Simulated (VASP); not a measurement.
A run of VASP 6.6.1:

File INCAR:

```
PREC     = Accurate       # precision mode
ENCUT    = 400            # plane-wave cutoff, eV
EDIFF    = 1E-6           # SCF threshold, eV
ISMEAR   = 0              # smearing method
SIGMA    = 0.05           # smearing width, eV
LREAL    = False          # projectors in reciprocal space
LASPH    = True           # aspherical terms in the spheres
NELM     = 200            # most SCF steps
ALGO     = Normal         # electronic algorithm
ISIF     = 2              # what is computed and relaxed
LWAVE    = False          # write WAVECAR
LCHARG   = True           # write CHGCAR
ISPIN    = 2              # spin polarisation
MAGMOM   = 0 0 0 1        # initial moments
LORBIT   = 11             # projections on sites
LDIPOL   = True         
IDIPOL   = 3            
DIPOL    = 0.5 0.5 0.319
GGA      = PE             # functional
IVDW     = 12             # dispersion correction
LELF     = True           # ELF
LVHAR    = True         
LVACPOTAV= True         
NBANDS   = 26             # bands
GGA_COMPAT= False        
NELMDL   = -8
```

File KPOINTS:

```
Automatic mesh
0
Gamma
  9 9 1
```

Contents of POSCAR:

```
SnHSeS
1.0
    3.6702597540      0.0000000000      0.0000000000
   -1.8351298770      3.1785381854      0.0000000000
    0.0000000000      0.0000000000     20.3330043968
Sn S Se H
1 1 1 1
Direct
    0.0000000000      0.0000000000      0.2826327887
    0.3333333333      0.6666666667      0.3606453947
    0.3333333333      0.6666666667      0.1967244939
    0.7777777778      0.2222222222      0.4349088912
```

Potentials or basis: VASP PAW PBE potentials, release 64 (Sn_d, S, Se, H).

Launch:

```bash
$ cat potpaw_PBE.64/Sn_d/POTCAR potpaw_PBE.64/S/POTCAR potpaw_PBE.64/Se/POTCAR potpaw_PBE.64/H/POTCAR > POTCAR
$ mpirun -np 1 vasp_std > vasp.out
```

Hardware: 1 thread of Oxide Virtual Turin-like Processor, on a shared host.

Question: How long does it take, and how much memory?

Answer: Wall time 47 min on 1 thread of Oxide Virtual Turin-like Processor, with other jobs on the host, peak memory 0.42 GiB. Counts: scf iterations 161, k points 25.
